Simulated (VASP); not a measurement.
A run of VASP 6.6.1 is set up as follows.

INCAR

```
ALGO     = Normal         # electronic algorithm
EDIFF    = 1E-8           # SCF threshold, eV
ENCUT    = 500            # plane-wave cutoff, eV
GGA      = PE             # functional
GGA_COMPAT= False        
IBRION   = 6              # ionic algorithm
ISIF     = 2              # what is computed and relaxed
ISMEAR   = 0              # smearing method
IVDW     = 12             # dispersion correction
LASPH    = True           # aspherical terms in the spheres
LCHARG   = False          # write CHGCAR
LREAL    = False          # projectors in reciprocal space
LWAVE    = False          # write WAVECAR
NBANDS   = 16             # bands
NELM     = 120            # most SCF steps
NFREE    = 2            
NSW      = 1              # ionic steps
POTIM    = 0.015          # step
PREC     = Accurate       # precision mode
SIGMA    = 0.01           # smearing width, eV
```

File KPOINTS:

```
k-points
0
Gamma
  8 8 8
```

POSCAR

```
CdS
1.0
    0.0000000000      2.9264011543      2.9264011543
    2.9264011543      0.0000000000      2.9264011543
    2.9264011543      2.9264011543      0.0000000000
Cd S
1 1
Direct
    0.0000000000      0.0000000000      0.0000000000
    0.2500000000      0.2500000000      0.2500000000
```

Potentials or basis: VASP PAW PBE potentials, release 64 (Cd, S).

The run is started by

```bash
$ cat potpaw_PBE.64/Cd/POTCAR potpaw_PBE.64/S/POTCAR > POTCAR
$ mpirun -np 1 vasp_std > vasp.out
```

Estimate the highest phonon frequency at Γ, LO-TO splitting left out.

234 cm⁻¹.

Estimate the dispersion energy per atom.

-0.303 eV.

Phonon frequencies in cm⁻¹ (negative: imaginary):
| q point | frequencies |
| --- | --- |
| (0.000, 0.000, 0.000) | 0 0 0 234 234 234 |

Time and hardware: the PBE+D3(BJ) phonon run behind this took 2.8 min of wall time on one MPI rank of Intel Xeon 8481C. The host was shared with other jobs.
